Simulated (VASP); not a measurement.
Pt, 1 atom in the cell. It takes space group I4/mmm (No. 139, tetragonal). The conventional cell has a = 3.248 Å, b = 3.248 Å, c = 3.010 Å, α = 90.00°, β = 90.00°, γ = 90.00°. Pt (site symmetry 4/mmm) has 14 Pt at 2.75 to 3.25 Å within 3.6 Å.  This cell differs from its parent crystal: strain +0.025 along x and y, -0.050 along z.

- Program: VASP 6.6.1
- Task: single point
- Functional: PBEsol
- Potentials or basis: VASP PAW PBE potentials, release 64 (Pt)
- Cutoff: 500 eV
- k mesh: 22 × 22 × 22
- Occupations: gaussian, width 0.15 eV
- Spin: no spin polarisation
- Dipole correction: no
- Further INCAR settings: ALGO = Normal; EDIFF = 1e-06; NBANDS = 11

Potentials or basis: VASP PAW PBE potentials, release 64 (Pt).

Launch:

```console
$ cat potpaw_PBE.64/Pt/POTCAR > POTCAR
$ mpirun -np 1 vasp_std > vasp.out
```

Hardware: 1 thread of Intel Xeon 8481C, with other jobs on the host.

Estimate the wall time of this run.

Run time: 77 s on 1 thread of Intel Xeon 8481C, with other jobs on the host, peak memory 0.24 GiB. Counts: scf iterations 11, k points 834.
